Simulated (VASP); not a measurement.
## GeCN2: single point with PBEsol

GeCN2:

```
Ge C N
1.0
     1.79379    1.03565    4.82352
    -1.79379    1.03565    4.82352
     0.00000   -2.07129    4.82352
Ge C N
1 1 2
Cartesian
  0.0000 0.0000 0.0000
  0.0000 0.0000 7.2353
  0.0000 0.0000 6.0211
  0.0000 0.0000 8.4494
```

| Item | Value |
| --- | --- |
| Program | VASP 6.6.1 |
| Task | single point |
| Functional | PBEsol |
| Potentials or basis | VASP PAW PBE potentials, release 64 (Ge_d, C, N) |
| Cutoff | 600 eV |
| k mesh | 6 × 6 × 6 |
| Occupations | gaussian, width 0.05 eV |
| Spin | no spin polarisation |

```json
{
  "Pressure": "3.0 GPa",
  "Largest force": "2.177 eV/Å",
  "Band gap on the k mesh": "0.77 eV (least direct gap 1.79 eV)"
}
```

Forces in eV/Å, atoms in the order of the input:
```
Ge   0.000  0.000  0.000
C    0.000  0.000  0.000
N    0.000  0.000 -2.177
N    0.000  0.000  2.177
```

Stress tensor (GPa, compression positive):
```
-2.81  0.00  0.00
 0.00 -2.81  0.00
 0.00  0.00 14.63
```

Levels at points of the mesh, in eV from the valence-band top:
```
           k point  band 12  band 13  band 14  band 15  band 16  band 17
(0.00, 0.00, 0.00)    -2.04    -2.04    -2.02     2.36     3.22     3.22
(0.50, 0.00, 0.00)    -3.97    -3.39    -3.32     2.78     5.13     5.28
(0.50, 0.50, 0.00)    -5.71    -1.86    -0.02     2.02     2.20     3.99
(0.50, 0.50, 0.50)    -2.13    -2.13    -1.04     0.77     4.69     4.69
```

Run time: 60 s on 1 thread of Intel Xeon 8481C, with other jobs on the host, peak memory 0.28 GiB.

Caveat: the stress differs along the axes, from -3 to 15 GPa; the PAW data sets were made with another functional, which shifts forces and pressure a little. A k mesh can miss the band edges.
